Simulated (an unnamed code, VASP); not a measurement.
Rh in VASP and in the unnamed code

The input INCAR:

```
SYSTEM = Rh
  PREC = Accurate
  ENCUT = 400
  EDIFF = 1E-8
  ISMEAR = -1
  SIGMA = 0.08
  LREAL = .FALSE.
  LASPH = .TRUE.
  NELM = 120
  ALGO = Normal
  ISIF = 2
  LWAVE = .FALSE.
  LCHARG = .FALSE.
  GGA = PE
  LEFG = .TRUE.
  NBANDS = 14
  GGA_COMPAT = .FALSE.
```

Contents of KPOINTS:

```
regular mesh
0
G
  14 14 14
  0 0 0
```

Contents of POSCAR:

```
Rh
1.0
    2.4847328017      0.0000000000      0.0000000000
    0.0000000000      2.4847328017      0.0000000000
    0.0000000000      0.0000000000      2.4847328017
Rh
1
Direct
    0.0000000000      0.0000000000      0.0000000000
```

Input for the unnamed code:

```yaml
crystal:
  lattice:
    - [2.4847328017, 0.0, 0.0]
    - [0.0, 2.4847328017, 0.0]
    - [0.0, 0.0, 2.4847328017]
  atoms:
    - { symbol: Rh, position: [0.0, 0.0, 0.0] }
kpoints:
  mp_grid: { grid: [14, 14, 14] }
scf:
  occupations: { method: fermi_dirac, width: 0.08 }
hamiltonian:
  xc: pbe
  pseudopotentials: { kind: all_electron, datasets: crystal }
output:
  forces: true
  stress: true
  eigenvalues: true
  efg: { contact_densities: true }
```

Change from the starting cell: volume scaled by 0.9405, crystal datasets.

Alike in both runs: task electric field gradients; functional PBE; k mesh 14 × 14 × 14; occupations fermi-dirac, width 0.08 eV; no spin polarisation.

|  | VASP | unnamed code |
| --- | --- | --- |
| version | VASP 6.6.1 | unnamed code |
| potentials or method | VASP PAW PBE potentials, release 64 (Rh_pv), cutoff 400 eV | all-electron PAW with datasets made for the crystal, scalar-relativistic |

VASP gave:

```
pressure (GPa) : 12.0
```

Problem. Estimate the unnamed code's values.

Solution. Pressure (GPa): 13.0.

The unnamed code ran all-electron here, and VASP with PAW potentials.
